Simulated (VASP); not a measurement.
Set up this calculation in VASP 6.6.1, as the native input.

- Task: single point
- Functional: PBE
- Dispersion: D3(BJ)
- Potentials or basis: VASP PAW PBE potentials, release 64 (As)
- Cutoff: 400 eV
- k mesh: 6 × 6 × 1
- Occupations: gaussian, width 0.04 eV
- Spin: no spin polarisation
- Dipole correction: yes
- Further INCAR settings: ALGO = Normal; EDIFF = 1e-06; NBANDS = 24; NELMDL = -8

The structure of As lies in POSCAR:

```
As
1.0
   -0.0000000286      6.1849723967      0.0000000000
   -5.3563432029     -3.0924862231      0.0000000000
    0.0000000000      0.0000000000     25.9574957215
As
6
Direct
    0.3333333333      0.1666666667      0.6615633936
    0.0000000000      0.5000000000      0.6627199987
    0.6666666667      0.8333333333      0.6675721301
    0.0128205073      0.8352934359      0.7196275184
    0.6647065641      0.1775270714      0.7196275184
    0.3224729286      0.4871794927      0.7196275184
```

These files were run (other wordings do the same):

INCAR

```
PREC     = Accurate       # precision mode
ENCUT    = 400            # plane-wave cutoff, eV
EDIFF    = 1E-6           # SCF threshold, eV
ISMEAR   = 0              # smearing method
SIGMA    = 0.04           # smearing width, eV
LREAL    = F              # projectors in reciprocal space
LASPH    = T              # aspherical terms in the spheres
NELM     = 120            # most SCF steps
ALGO     = Normal         # electronic algorithm
ISIF     = 2              # what is computed and relaxed
LWAVE    = F              # write WAVECAR
LCHARG   = T              # write CHGCAR
LDIPOL   = T            
IDIPOL   = 3            
DIPOL    = 0.5 0.5 0.692
GGA      = PE             # functional
IVDW     = 12             # dispersion correction
LELF     = T              # ELF
LVHAR    = T            
LVACPOTAV= T            
NBANDS   = 24             # bands
GGA_COMPAT= F            
NELMDL   = -8
```

KPOINTS

```
regular mesh
0
Gamma
  6 6 1
```

Potentials or basis: VASP PAW PBE potentials, release 64 (As).

Command:

```sh
$ cat potpaw_PBE.64/As/POTCAR > POTCAR
$ mpirun -np 1 vasp_std > vasp.out
```

It gave:

```yaml
Largest_force: 0.633 eV/Å
Band_gap_on_the_k_mesh: 1.32 eV
Dispersion_energy_per_atom: -0.211 eV
Ionisation_potential_of_the_upper_face: 5.01 eV
```

Run time: 7.7 min on 1 thread of Intel(R) Xeon(R) Processor (Emerald Rapids), with other jobs on the host, peak memory 0.62 GiB.
